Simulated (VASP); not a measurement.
A run of VASP 6.6.1 is set up as follows.

INCAR

```
ALGO = Normal
EDIFF = 1E-6
ENCUT = 500
GGA = CA
GGA_COMPAT = F
ISIF = 2
ISMEAR = 1
LASPH = T
LCHARG = T
LELF = T
LREAL = F
LVHAR = T
LWAVE = F
NBANDS = 24
NELM = 120
PREC = Accurate
SIGMA = 0.2
```

The input KPOINTS:

```
Automatic mesh
0
Gamma
  9 9 9
  0.5 0.5 0.5
```

The input POSCAR:

```
YB2Mo
1.0
    3.1421860000      0.0000000000      0.0000000000
    0.0000000000      1.6726760000      5.1119170000
    0.0000000000     -1.6726760000      5.1119170000
Y B Mo
1 2 1
Direct
    0.0000000000      0.1571880000      0.1571880000
    0.5000000000      0.5233040000      0.5233040000
    0.0000000000      0.4407450000      0.4407450000
    0.5000000000      0.8787630000      0.8787630000
```

Potentials or basis: VASP PAW LDA potentials, release 64 (Y_sv, B, Mo_sv).

Run with:

```sh
$ cat potpaw_LDA.64/Y_sv/POTCAR potpaw_LDA.64/B/POTCAR potpaw_LDA.64/Mo_sv/POTCAR > POTCAR
$ mpirun -np 1 vasp_std > vasp.out
```

Predict the pressure.

-9.3 GPa.

Estimate the band gap on the k mesh.

zero (an odd number of electrons rules out a gap without spin polarisation).

Stress tensor (GPa, compression positive):
```
 -9.55   0.00   0.00
  0.00 -10.11   0.00
  0.00   0.00  -8.21
```

Caveat: the cell stands under tension; an odd number of electrons without spin polarisation forces a metal; a magnetic or distorted state may lie lower.

The LDA single point behind this (4 atoms in its input) needed 3.6 min on one MPI rank of Intel Xeon 8481C. The host was shared, so the time is rough.
